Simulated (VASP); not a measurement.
Crystal: InSe.

```xyz
4
Lattice="2.0000 1.1547 8.4400 -2.0000 1.1547 8.4400 0.0000 -2.3094 8.4400" Properties=species:S:1:pos:R:3 pbc="T T T"
In    0.0000    0.0000   22.4994
In    0.0000    0.0000    0.0000
Se    0.0000    0.0000    4.3525
Se    0.0000    0.0000    9.7102
```

- Program: VASP 6.6.1
- Task: relaxation of cell and atoms
- Functional: revPBE
- Dispersion: D3(BJ)
- Potentials or basis: VASP PAW PBE potentials, release 64 (In_d, Se)
- Cutoff: 500 eV
- k mesh: 8 × 8 × 8
- Occupations: fermi-dirac, width 0.05 eV
- Spin: no spin polarisation

At the start: pressure 0.7 GPa; volume 29.24 Å³/atom.

Where does the relaxation end?

Over 15 steps the energy falls by 7.6 meV/atom and the volume is 28.68 Å³/atom (-1.9 %); space group R3m (No. 160, to 0.1 Å) before and after.

The path:
```
step  energy change (eV)  largest force (eV/Å)  pressure (GPa)  volume (Å³)
   1              0.0000                0.4129            0.65       116.95
   2             -0.0127                0.2026           -0.74       118.97
   3             -0.0156                0.0970           -0.34       118.35
   4             -0.0182                0.1066           -0.10       117.48
   5             -0.0190                0.1216            0.12       116.71
   6             -0.0212                0.1063            0.11       116.45
   7             -0.0260                0.0662            0.11       115.67
   8             -0.0282                0.0361            0.16       114.12
   9             -0.0286                0.0087            0.14       114.59
  10             -0.0298                0.0777           -0.17       114.95
  11             -0.0298                0.0674           -0.12       114.90
  12             -0.0305                0.0113            0.08       114.53
  13             -0.0305                0.0206            0.04       114.60
  14             -0.0305                0.0123           -0.01       114.78
  15             -0.0306                0.0051            0.00       114.71
```

Final structure:
```
In Se
1.0
     2.01132    1.16124    8.18559
    -2.01132    1.16124    8.18559
     0.00000   -2.32247    8.18559
In Se
2 2
Cartesian
  0.0000 0.0000 21.7951
  0.0000 0.0000 0.0255
  0.0000 0.0000 4.1323
  0.0000 0.0000 9.5072
```

Caveat: the PAW data sets were made with another functional, which shifts forces and pressure a little.

The revPBE+D3(BJ) cell relaxation behind this (4 atoms in its input) took 22 min of wall time on 8 MPI ranks of Intel Xeon 6975P-C (Granite Rapids). Command: `mpirun -np 8 vasp_std > vasp.out`. The host was shared with other jobs.
